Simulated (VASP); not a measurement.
# SiO2 in VASP: further runs

Runs on SiO2. Level: r2SCAN. Tasks: single point.

All numbers are computed with VASP 6.6.1; they aren't measurements. Logs are shortened: lines on timing, memory, paths and dates and some standing lists are left out, and cuts for length are marked.

## Step 1: The cell of the first run

Symmetry: Fddd, No. 70, orthorhombic system. Conventional cell: a = 4.757 Å, b = 9.734 Å, c = 13.695 Å, α = 90.00°, β = 90.00°, γ = 90.00°. Within 2.1 Å of Si (site symmetry 2) lie 4 O at 1.59 to 1.62 Å. O (site symmetry -1) has 2 Si at 1.59 Å within 2.1 Å. Within 2.2 Å of O (site symmetry 2) lie 2 Si at 1.62 Å.

## Step 2: Single point, r2SCAN (strained)

File POSCAR:

```
SiO2
1.0
    0.0000000000      4.8670830124      6.8473074677
    2.3784809068      0.0000000000      6.8473074677
    2.3784809068      4.8670830124      0.0000000000
Si O
4 8
Direct
    0.5635761894      0.5635761894      0.9364238106
    0.3135761894      0.3135761894      0.6864238106
    0.6864238106      0.6864238106      0.3135761894
    0.9364238106      0.9364238106      0.5635761894
    0.6250000000      0.1250000000      0.6250000000
    0.6250000000      0.6250000000      0.1250000000
    0.6250000000      0.6250000000      0.6250000000
    0.1250000000      0.6250000000      0.6250000000
    0.1810780423      0.8189219577      0.1810780423
    0.8189219577      0.1810780423      0.8189219577
    0.4310780423      0.0689219577      0.4310780423
    0.0689219577      0.4310780423      0.0689219577
```

File INCAR.step1:

```
SYSTEM = SiO2
ALGO = Normal
EDIFF = 1E-4
ENCUT = 520
GGA = PE
ISMEAR = 0
LASPH = .TRUE.
LCHARG = .FALSE.
LREAL = .FALSE.
LWAVE = .TRUE.
NBANDS = 44
NELM = 60
PREC = Accurate
SIGMA = 0.02
```

File INCAR.step2:

```
SYSTEM = SiO2
ALGO = Normal
EDIFF = 1E-7
ENCUT = 520
ISIF = 2
ISMEAR = 0
ISTART = 1
LASPH = .TRUE.
LCHARG = .FALSE.
LMIXTAU = .TRUE.
LREAL = .FALSE.
LWAVE = .FALSE.
METAGGA = R2SCAN
NBANDS = 44
NELM = 60
PREC = Accurate
SIGMA = 0.02
```

File KPOINTS:

```
k-points
0
G
  6 6 6
  0 0 0
```

Potentials or basis: VASP PAW PBE potentials, release 64 (Si, O).

The run is started by

```sh
$ cat potpaw_PBE.64/Si/POTCAR potpaw_PBE.64/O/POTCAR > POTCAR
$ cp INCAR.step1 INCAR
$ mpirun -np 1 vasp_std > vasp.out
$ cp INCAR.step2 INCAR
$ mpirun -np 1 vasp_std > vasp.out
```

OUTCAR:

```text
SYSTEM = SiO2
   EDIFF = 1E-7
   ENCUT = 520
   ISIF = 2
   ISMEAR = 0
   ISTART = 1
   LASPH = .TRUE.
   LREAL = .FALSE.
   METAGGA = R2SCAN
   NELM = 60
   PREC = Accurate

 ion  position               nearest neighbor table
   1  0.564  0.564  0.936-   6 1.59   7 1.59   9 1.62  10 1.62   4 2.95   4 2.95
   2  0.314  0.314  0.686-   5 1.59   8 1.59  11 1.62  12 1.62   3 2.95   3 2.95
   3  0.686  0.686  0.314-   6 1.59   7 1.59  11 1.62  12 1.62   2 2.95   2 2.95
   4  0.936  0.936  0.564-   5 1.59   8 1.59   9 1.62  10 1.62   1 2.95   1 2.95
   5  0.625  0.125  0.625-   2 1.59   4 1.59
   6  0.625  0.625  0.125-   1 1.59   3 1.59
   7  0.625  0.625  0.625-   1 1.59   3 1.59
   8  0.125  0.625  0.625-   2 1.59   4 1.59
   9  0.181  0.819  0.181-   1 1.62   4 1.62
  10  0.819  0.181  0.819-   1 1.62   4 1.62
  11  0.431  0.069  0.431-   2 1.62   3 1.62
  12  0.069  0.431  0.069-   2 1.62   3 1.62

  LATTYP: Found a face centered orthorhombic cell.
 ALAT       =     4.7569618136
 B/A-ratio  =     2.0462989627
 C/A-ratio  =     2.8788574456

  Lattice vectors:

 A1 = (   0.0000000000,   4.8670830124,   6.8473074677)
 A2 = (   2.3784809068,   0.0000000000,   6.8473074677)
 A3 = (   2.3784809068,   4.8670830124,   0.0000000000)

Analysis of symmetry for initial positions (statically):
=====================================================================
 Subroutine PRICEL returns:
 Original cell was already a primitive cell.

 Routine SETGRP: Setting up the symmetry group for a
 face centered orthorhombic supercell.

 Subroutine GETGRP returns: Found  8 space group operations
 (whereof  4 operations were pure point group operations)
 out of a pool of  8 trial point group operations.

The static configuration has the point symmetry D_2 .
 The point group associated with its full space group is D_2h.

Analysis of symmetry for dynamics (positions and initial velocities):
=====================================================================
 Subroutine PRICEL returns:
 Original cell was already a primitive cell.

 Routine SETGRP: Setting up the symmetry group for a
 face centered orthorhombic supercell.

 Subroutine GETGRP returns: Found  8 space group operations
 (whereof  4 operations were pure point group operations)
 out of a pool of  8 trial point group operations.

The dynamic configuration has the point symmetry D_2 .
 The point group associated with its full space group is D_2h.

 Subroutine INISYM returns: Found  8 space group operations
 (whereof  4 operations are pure point group operations),
[... 123 lines left out ...]
   ISYM   =      2    0-nonsym 1-usesym 2-fastsym
   POTIM  = 0.5000    time-step for ionic-motion
   TEBEG  =    0.0;   TEEND  =   0.0 temperature during run
   PSTRESS=    0.0 pullay stress
   NELECT =      64.0000    total number of electrons
   NUPDOWN=      -1.0000    fix difference up-down
   EMIN   =  10.00;   EMAX   =-10.00  energy-range for DOS
   EFERMI =   0.00;   METHOD = LEGACY
   ISMEAR =     0;   SIGMA  =   0.02  broadening in eV -4-tet -1-fermi 0-gaus
   EFERMI_NEDOS =   21; number of points for ismear=-14 and -15
   IALGO  =     38    algorithm
   IMIX   =      4    mixing-type and parameters
     AMIX     =   0.40;   BMIX     =  1.00
     AMIX_MAG =   1.60;   BMIX_MAG =  1.00
  volume/ion in A,a.u.               =      13.21        89.15
  Fermi-wavevector in a.u.,A,eV,Ry     =   1.209935  2.286446 19.918153  1.463943
  Thomas-Fermi vector in A             =   2.345497
   LORBIT       =      0    0 simple, 1 ext, 2 COOP (PROOUT), +10 PAW based schemes
   METAGGA = R2SCAN    functional components
   LHFCALC =     F    Hartree Fock is set to
   AEXX    =    0.0000 exact exchange contribution
   IVDW    =     0    specifies the selected vdW correction
   LEPSILON=     F    determine dielectric tensor
   LRPA    =     F    only Hartree local field effects (RPA)
 non-spin polarized calculation
 Gauss-broadening in eV      SIGMA  =   0.02
  energy-cutoff  :      520.00
  volume of cell :      158.53
 maximum number of plane-waves:      4302
 NGX is ok and might be reduce to    64
   NGX = 31   NGY = 27   NGZ = 21

 number of electron      64.0000007 magnetization

 Free energy of the ion-electron system (eV)
  ---------------------------------------------------
  ext. energy  EPLUGINS =         0.00000000
  ---------------------------------------------------
  free energy    TOTEN  =      -118.76057261 eV

  energy without entropy =     -118.76057261  energy(sigma->0) =     -118.76057261

 E-fermi :   0.3526     XC(G=0):  -9.3754

 val. band max:        0.2368496519   @ k =   0.0000   0.0000   0.0000
 cond. band min:       6.6993265233   @ k =   0.0000   0.0000   0.0000
 fundamental gap:      6.4624768714
 Fermi energy:         0.3525725578

 k-point     1 :       0.0000    0.0000    0.0000
  band No.  band energies     occupation
      1     -20.2431      2.00000
      2     -19.2556      2.00000
      3     -19.1428      2.00000
      4     -18.3557      2.00000
      5     -18.2893      2.00000
      6     -18.0678      2.00000
[... 1117 lines left out ...]
     43      13.0139      0.00000
     44      13.2098      0.00000

 [... further k-points ...]
[... 5 lines left out ...]
  --------------------------------------------------------------------------------------
  -------------------------------------------------------------------------------------
  Total        2.6285954     -0.7942563      6.8008161      0.0000000      0.0000000      0.0000000
  in kB       26.5653832     -8.0269951     68.7311114      0.0000000      0.0000000      0.0000000
  external PRESSURE =      29.0898332 kB  Pullay stress =       0.0000000 kB

 VOLUME and BASIS-vectors are now :
 -----------------------------------------------------------------------------
  energy-cutoff  :      520.00
  volume of cell :      158.53
      direct lattice vectors                 reciprocal lattice vectors
     0.000000000  4.867083012  6.847307468    -0.210218211  0.102730937  0.073021403
     2.378480907  0.000000000  6.847307468     0.210218211 -0.102730937  0.073021403
     2.378480907  4.867083012  0.000000000     0.210218211  0.102730937 -0.073021403

 POSITION                                       TOTAL-FORCE (eV/Angst)
 -----------------------------------------------------------------------------------
      3.56772      7.30062      7.71796         0.000000      0.000000     -0.177247
      2.37848      4.86708      4.29431        -0.000000     -0.000000     -0.177247
      2.37848      4.86708      9.40031        -0.000000     -0.000000      0.177247
      3.56772      7.30062     12.82396         0.000000      0.000000      0.177247
      1.78386      6.08385      5.13548         0.000000      0.000000     -0.000000
      1.78386      3.65031      8.55913        -0.000000      0.000000     -0.000000
      2.97310      6.08385      8.55913        -0.000000      0.000000     -0.000000
      2.97310      3.65031      5.13548         0.000000      0.000000     -0.000000
      2.37848      1.76264      6.84731        -0.000000      0.459655      0.000000
      2.37848      7.97152      6.84731        -0.000000     -0.459655      0.000000
      1.18924      4.19619      3.42365        -0.000000      0.459655     -0.000000
      1.18924      0.67090      3.42365        -0.000000     -0.459655     -0.000000
 -----------------------------------------------------------------------------------
    total drift:                                0.000000      0.000000      0.000000

  FREE ENERGIE OF THE ION-ELECTRON SYSTEM (eV)
  ---------------------------------------------------
  free  energy   TOTEN  =      -118.7605726150 eV

  energy  without entropy=     -118.7605726150  energy(sigma->0) =     -118.76057261
```

OUTCAR.step1:

```text
SYSTEM = SiO2
   EDIFF = 1E-4
   ENCUT = 520
   GGA = PE
   ISMEAR = 0
   LASPH = .TRUE.
   LREAL = .FALSE.
   NELM = 60
[... 1391 lines left out ...]
      2.37848      7.97152      6.84731        -0.000000     -0.050775      0.000000
      1.18924      4.19619      3.42365        -0.000000      0.050775      0.000000
      1.18924      0.67090      3.42365        -0.000000     -0.050775      0.000000
 -----------------------------------------------------------------------------------
    total drift:                                0.000000      0.000000      0.000000

  FREE ENERGIE OF THE ION-ELECTRON SYSTEM (eV)
  ---------------------------------------------------
  free  energy   TOTEN  =       -94.3232057184 eV

  energy  without entropy=      -94.3232057184  energy(sigma->0) =      -94.32320572
```

OSZICAR.step1:

```text
N       E                     dE             d eps       ncg     rms          rms(c)
DAV:   1     0.389070806332E+03    0.38907E+03   -0.33482E+04  4088   0.134E+03
DAV:   2    -0.793985909592E+02   -0.46847E+03   -0.45445E+03  5124   0.313E+02
DAV:   3    -0.107004404328E+03   -0.27606E+02   -0.27481E+02  5016   0.806E+01
DAV:   4    -0.107345577052E+03   -0.34117E+00   -0.34058E+00  5040   0.990E+00
DAV:   5    -0.107351256758E+03   -0.56797E-02   -0.56763E-02  4900   0.126E+00    0.300E+01
DAV:   6    -0.943149252913E+02    0.13036E+02   -0.48263E+01  4708   0.326E+01    0.144E+01
DAV:   7    -0.943208068774E+02   -0.58816E-02   -0.15309E+00  4800   0.519E+00    0.513E+00
DAV:   8    -0.943087031086E+02    0.12104E-01   -0.77489E-02  4932   0.174E+00    0.204E+00
DAV:   9    -0.943210149073E+02   -0.12312E-01   -0.42128E-02  4552   0.124E+00    0.365E-01
DAV:  10    -0.943231763227E+02   -0.21614E-02   -0.40207E-03  4596   0.312E-01    0.116E-01
DAV:  11    -0.943232057184E+02   -0.29396E-04   -0.93424E-04  4796   0.164E-01
   1 F= -.94323206E+02 E0= -.94323206E+02  d E =-.203950E-24
```

Wall time 25 min (1 thread of Intel Xeon 8259CL, shared host); peak memory 0.52 GiB.

Results:

| Property | Result |
| --- | --- |
| Free energy | -118.7606 eV |
| Pressure | 2.9 GPa |
| Largest force | 0.460 eV/Å |
| Band gap on the k mesh | 6.46 eV |

Forces on the atoms (eV/Å):
```
Si   0.000  0.000 -0.177
Si   0.000  0.000 -0.177
Si   0.000  0.000  0.177
Si   0.000  0.000  0.177
O    0.000  0.000  0.000
O    0.000  0.000  0.000
O    0.000  0.000  0.000
O    0.000  0.000  0.000
O    0.000  0.460  0.000
O    0.000 -0.460  0.000
O    0.000  0.460  0.000
O    0.000 -0.460  0.000
```

Stress tensor (GPa, compression positive):
```
 2.66  0.00  0.00
 0.00 -0.80  0.00
 0.00  0.00  6.87
```

Levels at points of the mesh, in eV from the valence-band top:
| k point | band 28 | band 29 | band 30 | band 31 | band 32 | band 33 | band 34 | band 35 | band 36 | band 37 |
| --- | --- | --- | --- | --- | --- | --- | --- | --- | --- | --- |
| (0.00, 0.00, 0.00) | -0.97 | -0.73 | -0.35 | -0.13 | 0.00 | 6.46 | 9.29 | 9.53 | 9.60 | 9.79 |
| (0.50, 0.00, 0.00) | -0.85 | -0.54 | -0.51 | -0.35 | -0.26 | 8.85 | 9.67 | 10.02 | 10.58 | 10.75 |
| (0.50, 0.50, 0.00) | -0.77 | -0.72 | -0.72 | -0.28 | -0.28 | 7.75 | 7.75 | 9.70 | 9.70 | 10.49 |
| (0.50, 0.00, 0.50) | -1.28 | -0.86 | -0.86 | -0.33 | -0.33 | 8.65 | 8.65 | 10.25 | 10.25 | 11.10 |
| (0.00, 0.50, 0.50) | -1.26 | -0.84 | -0.84 | -0.11 | -0.11 | 9.12 | 9.12 | 9.96 | 9.96 | 10.67 |

Caveat: the cell differs from its parent crystal (strained); the stress differs along the axes, from -1 to 7 GPa; the PAW data sets were made with another functional, which shifts forces and pressure a little. A k mesh can miss the band edges.

## Step 3: Single point, r2SCAN

This run uses another cell than the first one, of 13.65 Å³/atom.

File POSCAR:

```
SiO2
1.0
    0.0000000000      4.7167919478      7.3656044906
    2.3571954337      0.0000000000      7.3656044906
    2.3571954337      4.6512004453     -0.1024257739
Si O
4 8
Direct
    0.5614200265      0.5635273446      0.9360818059
    0.3103217311      0.3165233713      0.6919222462
    0.6885799735      0.6864726554      0.3139181941
    0.9396782689      0.9334766287      0.5580777538
    0.6250000000      0.1250000000      0.6250000000
    0.6250000000      0.6250000000      0.1250000000
    0.6250000000      0.6250000000      0.6250000000
    0.1250000000      0.6250000000      0.6250000000
    0.1900104930      0.8070720317      0.1817745337
    0.8169309809      0.1844574620      0.8103551326
    0.4330690191      0.0655425380      0.4396448674
    0.0599895070      0.4429279683      0.0682254663
```

File INCAR.step1:

```
SYSTEM = SiO2
ALGO = Normal ; EDIFF = 1E-4
ENCUT = 520 ; GGA = PE
ISMEAR = 0 ; KPAR = 4
LASPH = .TRUE. ; LCHARG = .FALSE.
LREAL = .FALSE. ; LWAVE = .TRUE.
NBANDS = 44 ; NELM = 60
PREC = Accurate ; SIGMA = 0.02
```

File INCAR.step2:

```
SYSTEM = SiO2
ALGO = Normal ; EDIFF = 1E-7
ENCUT = 520 ; ISIF = 2
ISMEAR = 0 ; ISTART = 1
KPAR = 4 ; LASPH = .TRUE.
LCHARG = .TRUE. ; LMIXTAU = .TRUE.
LREAL = .FALSE. ; LVHAR = .TRUE.
LWAVE = .FALSE. ; METAGGA = R2SCAN
NBANDS = 44 ; NELM = 60
PREC = Accurate ; SIGMA = 0.02
```

KPOINTS is that of step 2.

Potentials or basis: VASP PAW PBE potentials, release 64 (Si, O).

The run is started by

```sh
$ cat potpaw_PBE.64/Si/POTCAR potpaw_PBE.64/O/POTCAR > POTCAR
$ cp INCAR.step1 INCAR
$ mpirun -np 4 vasp_std > vasp.out
$ cp INCAR.step2 INCAR
$ mpirun -np 4 vasp_std > vasp.out
```

OUTCAR:

```text
SYSTEM = SiO2
   EDIFF = 1E-7
   ENCUT = 520
   ISIF = 2
   ISMEAR = 0
   ISTART = 1
   LASPH = .TRUE.
   LREAL = .FALSE.
   METAGGA = R2SCAN
   NELM = 60
   PREC = Accurate

 ion  position               nearest neighbor table
   1  0.561  0.564  0.936-   6 1.60   7 1.60  10 1.61   9 1.62   4 2.99   4 3.02
   2  0.310  0.317  0.692-   8 1.60   5 1.61  11 1.61  12 1.62   3 2.99   3 3.02
   3  0.689  0.686  0.314-   6 1.60   7 1.60  11 1.61  12 1.62   2 2.99   2 3.02
   4  0.940  0.933  0.558-   8 1.60   5 1.61  10 1.61   9 1.62   1 2.99   1 3.02
[... 1368 lines left out ...]

 VOLUME and BASIS-vectors are now :
 -----------------------------------------------------------------------------
  energy-cutoff  :      520.00
  volume of cell :      163.79
      direct lattice vectors                 reciprocal lattice vectors
     0.000000000  4.716791948  7.365604491    -0.209166798  0.107478342  0.066939112
     2.357195434  0.000000000  7.365604491     0.212116481 -0.106004252  0.067883091
     2.357195434  4.651200445 -0.102425774     0.212116481  0.106004252 -0.067883091

 POSITION                                       TOTAL-FORCE (eV/Angst)
 -----------------------------------------------------------------------------------
      3.53487      7.00201      8.19004         0.007961      0.000862      0.039583
      2.37710      4.68199      4.54622         0.000385      0.001699      0.040937
      2.35812      4.70798     10.09594        -0.007961     -0.000862     -0.039583
      3.51589      7.02800     13.73976        -0.000385     -0.001699     -0.040937
      1.76790      5.85500      5.46019        -0.000000      0.000000     -0.000000
      1.76790      3.52940      9.19420        -0.000000      0.000000     -0.000000
      2.94649      5.85500      9.14299        -0.000000      0.000000     -0.000000
      2.94649      3.49660      5.46019        -0.000000      0.000000     -0.000000
      2.33090      1.74171      7.32550        -0.006170     -0.003815      0.000251
      2.34497      7.62242      7.29283        -0.002161      0.004609     -0.001037
      1.19083      4.08757      3.62754         0.002161     -0.004609      0.001037
      1.20489      0.60029      3.69730         0.006170      0.003815     -0.000251
 -----------------------------------------------------------------------------------
    total drift:                               -0.000000     -0.000000      0.000000

  FREE ENERGIE OF THE ION-ELECTRON SYSTEM (eV)
  ---------------------------------------------------
  free  energy   TOTEN  =      -119.0461595513 eV

  energy  without entropy=     -119.0461595513  energy(sigma->0) =     -119.04615955
```

OUTCAR.step1:

```text
SYSTEM = SiO2
   EDIFF = 1E-4
   ENCUT = 520
   GGA = PE
   ISMEAR = 0
   LASPH = .TRUE.
   LREAL = .FALSE.
   NELM = 60
[... 1396 lines left out ...]
      2.34497      7.62242      7.29283        -0.001438      0.357184      0.006894
      1.19083      4.08757      3.62754         0.001438     -0.357184     -0.006894
      1.20489      0.60029      3.69730         0.013687      0.330078      0.000935
 -----------------------------------------------------------------------------------
    total drift:                               -0.000000     -0.000000      0.000000

  FREE ENERGIE OF THE ION-ELECTRON SYSTEM (eV)
  ---------------------------------------------------
  free  energy   TOTEN  =       -94.6638982248 eV

  energy  without entropy=      -94.6638982248  energy(sigma->0) =      -94.66389822
```

Run time: 42 min. Hardware: 4 MPI ranks of Oxide Virtual Turin-like, shared host; peak memory 0.8 GiB.

Results:

```
Free energy            : -119.0462 eV
Pressure               : 0.1 GPa
Largest force          : 0.041 eV/Å
Band gap on the k mesh : 6.36 eV
```

Forces in eV/Å, atoms in the order of the input:
```
Si   0.008  0.001  0.040
Si   0.000  0.002  0.041
Si  -0.008 -0.001 -0.040
Si   0.000 -0.002 -0.041
O    0.000  0.000  0.000
O    0.000  0.000  0.000
O    0.000  0.000  0.000
O    0.000  0.000  0.000
O   -0.006 -0.004  0.000
O   -0.002  0.005 -0.001
O    0.002 -0.005  0.001
O    0.006  0.004  0.000
```

Stress tensor (GPa, compression positive):
```
 0.04  0.79  2.37
 0.79  0.60  0.06
 2.37  0.06 -0.44
```

Levels at points of the mesh, in eV from the valence-band top:
| k point | band 30 | band 31 | band 32 | band 33 | band 34 | band 35 |
| --- | --- | --- | --- | --- | --- | --- |
| (0.00, 0.00, 0.00) | -0.45 | -0.02 | 0.00 | 6.36 | 9.01 | 9.28 |
| (0.50, 0.00, 0.00) | -0.54 | -0.31 | -0.23 | 8.94 | 9.43 | 9.75 |
| (0.00, 0.50, 0.00) | -0.59 | -0.32 | -0.22 | 8.88 | 9.46 | 10.08 |
| (0.50, 0.50, 0.00) | -0.60 | -0.16 | -0.12 | 7.50 | 7.55 | 9.53 |
| (0.00, 0.00, 0.50) | -0.56 | -0.32 | -0.27 | 8.91 | 9.43 | 9.65 |
| (0.50, 0.00, 0.50) | -0.87 | -0.26 | -0.26 | 8.51 | 8.75 | 10.24 |
| (0.00, 0.50, 0.50) | -0.91 | -0.14 | -0.11 | 8.96 | 8.98 | 9.70 |
| (0.50, 0.50, 0.50) | -0.60 | -0.35 | -0.25 | 8.86 | 9.51 | 9.98 |

Caveat: the PAW data sets were made with another functional, which shifts forces and pressure a little.
